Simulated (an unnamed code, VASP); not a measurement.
**One calculation of SiGe3Ru, two programs**

The input INCAR:

```
ALGO = Normal
EDIFF = 1E-7
ENCUT = 520
GGA = PE
ISIF = 2
ISMEAR = 0
LASPH = True
LCHARG = False
LREAL = False
LWAVE = False
NBANDS = 38
NELM = 80
PREC = Accurate
SIGMA = 0.1
```

Contents of KPOINTS:

```
k-points
0
Gamma
  4 4 4
```

POSCAR

```
SiGe3Ru
1.0
    4.0045023600      0.0000000000      0.0000000000
    0.0000000000      4.0045023600      0.0000000000
    0.0000000000      0.0000000000      5.0730379200
Si Ge Ru
1 3 1
Direct
    0.0000000000      0.0000000000      0.0000000000
    0.0000000000      0.5000000000      0.5000000000
    0.5000000000      0.0000000000      0.5000000000
    0.5000000000      0.5000000000      0.1076000000
    0.5000000000      0.5000000000      0.6650000200
```

Input for the unnamed code:

```yaml
crystal:
  lattice:
    - [4.00450236, 0.0, 0.0]
    - [0.0, 4.00450236, 0.0]
    - [0.0, 0.0, 5.07303792]
  atoms:
    - { symbol: Si, position: [0.0, 0.0, 0.0] }
    - { symbol: Ge, position: [0.0, 0.5, 0.5] }
    - { symbol: Ge, position: [0.5, 0.0, 0.5] }
    - { symbol: Ge, position: [0.5, 0.5, 0.1076] }
    - { symbol: Ru, position: [0.5, 0.5, 0.66500002] }
basis:
  ecutwfc: 420
kpoints:
  mp_grid: { grid: [4, 4, 4] }
hamiltonian:
  xc: pbe
scf:
  occupations: { method: gaussian, width: 0.1 }
  lower_state_search: "off"
output:
  forces: true
  stress: true
  eigenvalues: true
```

Change from the starting cell: species swapped into the PrBPt3 type (P4mm, No. 99).

Alike in both runs: task single point; functional PBE; k mesh 4 × 4 × 4; occupations gaussian, width 0.1 eV; no spin polarisation.

```csv
,VASP,unnamed code
version,VASP 6.6.1,unnamed code
potentials or method,"VASP PAW PBE potentials, release 64 (Si, Ge_d, Ru_pv)","scalar-relativistic, plane waves, PAW"
plane-wave cutoff (eV),520,420
valence electrons in the cell,60,62
```

|  | VASP | unnamed code | unnamed code less VASP |
| --- | --- | --- | --- |
| gap on the k mesh at the Fermi level (eV) | none | none | - |
| rms of the force components (eV/Å) | 1.775 | 1.754 | -0.0209 |

Atom by atom the forces differ by 0.022 eV/Å (rms over components). A gap of «none» marks a metal or a gap that the smearing closes. VASP's potentials hold 60 valence electrons a cell and the unnamed code's 62, so a difference there can come from the potentials and not from the codes.

The k mesh is coarse, so the values compare programs but aren't converged.

Time and hardware:

|  | unnamed code | VASP |
| --- | --- | --- |
| wall time | 12 s | not given |
| run on | 1 thread | 1 core |
| processor | Intel Xeon at 2.5 GHz (Skylake/Cascade Lake) | Intel Xeon Platinum 8559C (Emerald Rapids) |
| launch command | `dft run input.yaml --threads 1 --pin off --max-ram 2560MiB --backend cpu --events-out ev --progress --plain --runs-dir out` | `mpirun -np 1 vasp_std > vasp.out` |

Each time is that of a single run on a shared host, so it is rough. A time includes anything else that the run computed. The unnamed code was a development build.
